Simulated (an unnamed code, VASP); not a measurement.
## C: VASP beside the unnamed code

```
CELL_PARAMETERS angstrom
2.46658 0.00000 0.00000
0.00000 4.27208 0.00000
0.00000 0.00000 8.27171
ATOMIC_POSITIONS crystal
C 0.50000 0.66661 0.50000
C 0.00000 0.83339 0.50000
C 0.50000 0.16661 0.00000
C 0.00000 0.33339 0.00000
C 0.00000 0.66661 0.00000
C 0.50000 0.83339 0.00000
C 0.00000 0.16661 0.50000
C 0.50000 0.33339 0.50000
```

Change from the starting cell: strain along c alone, the other axes held, atoms relaxed: -3.0 %.

Alike in both runs: functional PBE; k mesh 14 × 8 × 4; occupations gaussian, width 0.1 eV; no spin polarisation.

The unnamed code relaxed the structure, and its values are those at the end. VASP's run is a single point on that final structure, the one shown.

```csv
,VASP,unnamed code
version,VASP 6.6.1,unnamed code
potentials or method,"VASP PAW PBE potentials, release 64 (C)","scalar-relativistic, plane waves, PAW"
plane-wave cutoff (eV),520,420
valence electrons in the cell,32,32
```

```tsv
	VASP	unnamed code	unnamed code less VASP
gap on the k mesh at the Fermi level (eV)	0.45	0.45	0.000
least direct gap on the mesh (eV)	0.45	0.45	0.000
pressure (GPa)	0.4	0.0	-0.36
```

The unnamed code's warnings: stress scf threshold loose.

Time and hardware:

|  | VASP | unnamed code |
| --- | --- | --- |
| wall time | not given | 43 s |
| run on | 1 core | 1 thread |
| processor | AMD EPYC 9R45 (Zen 5) | Intel Xeon at 2.5 GHz (Skylake/Cascade Lake) |
| launch command | `mpirun -np 1 vasp_std > vasp.out` | `dft run input.yaml --threads 1 --pin off --max-ram 2560MiB --backend cpu --events-out ev --progress --plain --runs-dir out` |

Each run was timed once on a shared host, so it is rough. The unnamed code's time covers its whole relaxation, of 2 steps. The unnamed code was a development build.
